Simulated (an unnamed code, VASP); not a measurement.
**Sr in VASP and in the unnamed code**

File INCAR:

```
SYSTEM = Sr
PREC     = Accurate       ! precision mode
ENCUT    = 520            ! plane-wave cutoff, eV
EDIFF    = 1E-6           ! SCF threshold, eV
ISMEAR   = 0              ! smearing method
SIGMA    = 0.15           ! smearing width, eV
LREAL    = .False.        ! projectors in reciprocal space
LASPH    = .True.         ! aspherical terms in the spheres
NELM     = 60             ! most SCF steps
ALGO     = Fast           ! electronic algorithm
ISIF     = 2              ! what is computed and relaxed
LWAVE    = .False.        ! write WAVECAR
LCHARG   = .True.         ! write CHGCAR
GGA      = PS             ! functional
LELF     = .True.         ! ELF
LVHAR    = .True.       
NBANDS   = 17             ! bands
```

Contents of KPOINTS:

```
Automatic mesh
0
Gamma
  12 12 8
  0 0 0
```

The input POSCAR:

```
Sr
1.0
    3.9652002030      0.0000000000      0.0000000000
   -1.9826001015      3.4339641069      0.0000000000
    0.0000000000      0.0000000000      6.7680000000
Sr
2
Direct
    0.3333333333      0.6666666667      0.2500000000
    0.6666666667      0.3333333333      0.7500000000
```

Input for the unnamed code:

```yaml
crystal:
  lattice:
    - [3.965200203, 0.0, 0.0]
    - [-1.9826001015, 3.4339641069, 0.0]
    - [0.0, 0.0, 6.768]
  atoms:
    - { symbol: Sr, position: [0.3333333333, 0.6666666667, 0.25] }
    - { symbol: Sr, position: [0.6666666667, 0.3333333333, 0.75] }
basis:
  ecutwfc: 420
kpoints:
  mp_grid: { grid: [12, 12, 8] }
hamiltonian:
  xc: pbesol
scf:
  occupations: { method: gaussian, width: 0.15 }
output:
  forces: true
  stress: true
  eigenvalues: true
```

Change from the starting cell: strain -0.080 along x and y, -0.040 along z, atoms carried along.

Alike in both runs: task single point; functional PBEsol; k mesh 12 × 12 × 8; occupations gaussian, width 0.15 eV; no spin polarisation.

|  | VASP | unnamed code |
| --- | --- | --- |
| version | VASP 6.6.1 | unnamed code |
| potentials or method | VASP PAW PBE potentials, release 64 (Sr_sv) | scalar-relativistic, plane waves, PAW |
| plane-wave cutoff (eV) | 520 | 420 |
| valence electrons in the cell | 20 | 20 |

```csv
,VASP,unnamed code,unnamed code less VASP
gap on the k mesh at the Fermi level (eV),none,none,-
pressure (GPa),1.8,1.8,-0.02
"traceless stress, the component that is largest in VASP (GPa)",-0.80,-0.80,+0.004
```

VASP's potentials were made for PBE, not for PBEsol. A gap of «none» marks a metal or a gap that the smearing closes.

How long it took:

|  | VASP | unnamed code |
| --- | --- | --- |
| wall time | not given | 6.5 s |
| run on | 1 core | 1 thread |
| processor | Intel Xeon 8259CL | Arm Neoverse V1 |
| launch command | `mpirun -np 1 vasp_std > vasp.out` | `dft run input.yaml --threads 1 --pin off --max-ram 2560MiB --backend cpu --events-out ev --progress --plain --runs-dir out` |

Each time is that of a single run on a shared host, so it is rough. A run may also have computed things that aren't shown. The unnamed code was a development build.
